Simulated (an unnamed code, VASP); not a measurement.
# One calculation of HfBr3F, two programs

```
Hf Br F
1.0
     3.94728    0.00000    0.00000
     0.00000    3.94728    0.00000
     0.00000    0.00000   16.71655
Hf Br F
2 6 2
Cartesian
  0.0000 0.0000 0.0000
  0.0000 0.0000 8.3583
  1.9736 1.9736 0.0000
  1.9736 1.9736 8.3583
  0.0000 1.9736 6.0852
  0.0000 1.9736 10.6313
  1.9736 0.0000 2.2731
  1.9736 0.0000 14.4435
  1.9736 1.9736 4.1791
  1.9736 1.9736 12.5374
```

Alike in both runs: functional PBE; k mesh 4 × 4 × 2; occupations gaussian, width 0.1 eV; no spin polarisation.

The unnamed code relaxed the structure, and its values are those at the end. VASP's run is a single point on that final structure, the one shown.

```csv
,VASP,unnamed code
version,VASP 6.6.1,unnamed code
potentials or method,"VASP PAW PBE potentials, release 64 (Hf_pv, Br, F)","scalar-relativistic, plane waves, PAW"
plane-wave cutoff (eV),520,420
valence electrons in the cell,76,108
```

```csv
,VASP,unnamed code,unnamed code less VASP
gap on the k mesh at the Fermi level (eV),none,none,-
pressure (GPa),-0.4,-0.1,+0.29
rms of the force components (eV/Å),0.006,0.002,-0.0044
```

A gap of «none» marks a metal or a gap that the smearing closes. The functional is the same, so the differences come from potentials, cutoffs and numerics. VASP's potentials hold 76 valence electrons a cell and the unnamed code's 108, so a difference there can come from the potentials and not from the codes.

The k mesh is coarse, so the values compare programs but aren't converged. Spin-orbit coupling is off throughout.

Run times:

- unnamed code: 12 min of wall time on 1 thread of an Intel Xeon at 2.5 GHz (Skylake/Cascade Lake), started by `dft run input.yaml --threads 1 --pin off --max-ram 2560MiB --backend cpu --events-out ev --progress --plain --runs-dir out`.

Each time is that of a single run on a host shared with other jobs, which can slow it. The unnamed code's time covers its whole relaxation, of 23 steps. The unnamed code was a development build.
